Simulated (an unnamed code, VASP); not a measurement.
# One calculation of HC12, two programs

File INCAR:

```
SYSTEM = HC12
PREC = Accurate
ENCUT = 520
EDIFF = 1E-7
ISMEAR = 0
SIGMA = 0.05
LREAL = Auto
LASPH = .True.
NELM = 60
ALGO = Normal
ISIF = 2
LWAVE = .False.
LCHARG = .False.
LDIPOL = .True.
IDIPOL = 3
DIPOL = 0.5 0.5 0.295
NBANDS = 68
```

KPOINTS

```
regular mesh
0
Gamma
  6 4 1
  0 0 0
```

The input POSCAR:

```
HC12
1.0
    4.8892663280      0.0000000000      0.0000000000
   -2.4446331640      6.7739291692      0.0000000000
    0.0000000000      0.0000000000     22.7684096771
C H
24 2
Direct
    0.4020794403      0.3041588806      0.1756820110
    0.4020794403      0.8041588805      0.1756820110
    0.9020794403      0.3041588806      0.1756820110
    0.9020794403      0.8041588805      0.1756820110
    0.1630408159      0.3260816317      0.2059829668
    0.1630408159      0.8260816317      0.2059829668
    0.6630408159      0.3260816317      0.2059829668
    0.6630408159      0.8260816317      0.2059829668
    0.1846395683      0.3692791367      0.2666259491
    0.1846395683      0.8692791367      0.2666259491
    0.6846395683      0.3692791367      0.2666259491
    0.6846395683      0.8692791367      0.2666259491
    0.4461625696      0.3923265051      0.2960492075
    0.4461625696      0.8923265051      0.2960492075
    0.9461625696      0.3923265051      0.2960492075
    0.9461625696      0.8923265051      0.2960492075
    0.4715644646      0.4431294558      0.3591099590
    0.4715644646      0.9431294558      0.3591099590
    0.9715644646      0.4431294558      0.3591099590
    0.9715644646      0.9431294558      0.3591099590
    0.2327030006      0.4654044969      0.3851129614
    0.2327030006      0.9654044969      0.3851129614
    0.7327030006      0.4654044969      0.3851129614
    0.7327030006      0.9654044969      0.3851129614
    0.2327030006      0.8616074230      0.4610954312
    0.2327030006      1.0692015708      0.4610954312
```

Input for the unnamed code:

```yaml
crystal:
  lattice:
    - [4.889266328, 0.0, 0.0]
    - [-2.444633164, 6.7739291692, 0.0]
    - [0.0, 0.0, 22.7684096771]
  atoms:
    - { symbol: C, position: [0.4020794403, 0.3041588806, 0.175682011] }
    - { symbol: C, position: [0.4020794403, 0.8041588805, 0.175682011] }
    - { symbol: C, position: [0.9020794403, 0.3041588806, 0.175682011] }
    - { symbol: C, position: [0.9020794403, 0.8041588805, 0.175682011] }
    - { symbol: C, position: [0.1630408159, 0.3260816317, 0.2059829668] }
    - { symbol: C, position: [0.1630408159, 0.8260816317, 0.2059829668] }
    - { symbol: C, position: [0.6630408159, 0.3260816317, 0.2059829668] }
    - { symbol: C, position: [0.6630408159, 0.8260816317, 0.2059829668] }
    - { symbol: C, position: [0.1846395683, 0.3692791367, 0.2666259491] }
    - { symbol: C, position: [0.1846395683, 0.8692791367, 0.2666259491] }
    - { symbol: C, position: [0.6846395683, 0.3692791367, 0.2666259491] }
    - { symbol: C, position: [0.6846395683, 0.8692791367, 0.2666259491] }
    - { symbol: C, position: [0.4461625696, 0.3923265051, 0.2960492075] }
    - { symbol: C, position: [0.4461625696, 0.8923265051, 0.2960492075] }
    - { symbol: C, position: [0.9461625696, 0.3923265051, 0.2960492075] }
    - { symbol: C, position: [0.9461625696, 0.8923265051, 0.2960492075] }
    - { symbol: C, position: [0.4715644646, 0.4431294558, 0.359109959] }
    - { symbol: C, position: [0.4715644646, 0.9431294558, 0.359109959] }
    - { symbol: C, position: [0.9715644646, 0.4431294558, 0.359109959] }
    - { symbol: C, position: [0.9715644646, 0.9431294558, 0.359109959] }
    - { symbol: C, position: [0.2327030006, 0.4654044969, 0.3851129614] }
    - { symbol: C, position: [0.2327030006, 0.9654044969, 0.3851129614] }
    - { symbol: C, position: [0.7327030006, 0.4654044969, 0.3851129614] }
    - { symbol: C, position: [0.7327030006, 0.9654044969, 0.3851129614] }
    - { symbol: H, position: [0.2327030006, 0.861607423, 0.4610954312] }
    - { symbol: H, position: [0.2327030006, 1.0692015708, 0.4610954312] }
basis:
  ecutwfc: 420
kpoints:
  mp_grid: { grid: [6, 4, 1] }
hamiltonian:
  xc: lda
  pseudopotentials: { kind: paw, paw: { folder: soft_1 } }
scf:
  occupations: { method: gaussian, width: 0.05 }
output:
  forces: true
  eigenvalues: true
efield:
  axis: 3
  dipole_correction: true
  ramp_width: 0.04
```

Alike in both runs: task single point; functional LDA; k mesh 6 × 4 × 1; occupations gaussian, width 0.05 eV; no spin polarisation.

```csv
,VASP,unnamed code
version,VASP 6.6.1,unnamed code
potentials or method,"VASP PAW LDA potentials, release 64 (C, H)","scalar-relativistic, plane waves, PAW"
plane-wave cutoff (eV),520,420
valence electrons in the cell,98,98
```

|  | VASP | unnamed code | unnamed code less VASP |
| --- | --- | --- | --- |
| gap on the k mesh at the Fermi level (eV) | none | none | - |
| rms of the force components (eV/Å) | 1.138 | 1.143 | +0.0053 |

The unnamed code warns that its potentials were made for another functional, while VASP's fit it. LDA's correlation is that of Perdew and Zunger in VASP and of Perdew and Wang (1992) in the unnamed code. Atom by atom the forces differ by 0.024 eV/Å (rms over components). A gap of «none» marks a metal or a gap that the smearing closes.

Time and hardware:

|  | unnamed code | VASP |
| --- | --- | --- |
| wall time | 85 s | not given |
| run on | 2 threads | 1 core |
| processor | Arm Neoverse N1 | Intel Xeon Platinum 8259CL (Skylake/Cascade Lake) |
| launch command | `dft run input.yaml --threads 2 --pin off --max-ram 6144MiB --backend cpu --events-out ev --progress --plain --runs-dir out` | `mpirun -np 1 vasp_std > vasp.out` |

Each time is that of a single run on a host shared with other jobs, which can slow it. A run may also have computed things that aren't shown. The unnamed code was a development build.
